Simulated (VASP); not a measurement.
A run of VASP 6.6.1:

INCAR

```
PREC = Accurate
ENCUT = 500
EDIFF = 1E-6
ISMEAR = 0
SIGMA = 0.15
LREAL = False
LASPH = True
NELM = 120
ALGO = Normal
ISIF = 2
LWAVE = False
LCHARG = False
GGA = PS
NBANDS = 26
GGA_COMPAT = False
```

KPOINTS

```
regular mesh
0
Gamma
  12 12 12
```

The input POSCAR:

```
InGaAs2
1.0
    1.9728000000      1.1389966111      6.8085588006
   -1.9728000000      1.1389966111      6.8085588006
    0.0000000000     -2.2779932221      6.8085588006
In Ga As
1 1 2
Direct
    0.6243506465      0.6243506465      0.6243506465
    0.1249907377      0.1249907377      0.1249907377
    0.0052661235      0.0052661235      0.0052661235
    0.4953934923      0.4953934923      0.4953934923
```

Potentials or basis: VASP PAW PBE potentials, release 64 (In_d, Ga_d, As).

The run is started by

```sh
$ cat potpaw_PBE.64/In_d/POTCAR potpaw_PBE.64/Ga_d/POTCAR potpaw_PBE.64/As/POTCAR > POTCAR
$ mpirun -np 1 vasp_std > vasp.out
```

Hardware: 1 thread of Oxide Virtual Turin-like Processor, with other jobs on the host.

Question: How long does it take, and how much memory?

Answer: Wall time 30 min on 1 thread of Oxide Virtual Turin-like Processor, with other jobs on the host, peak memory 0.69 GiB. Counts: scf iterations 13, k points 189.
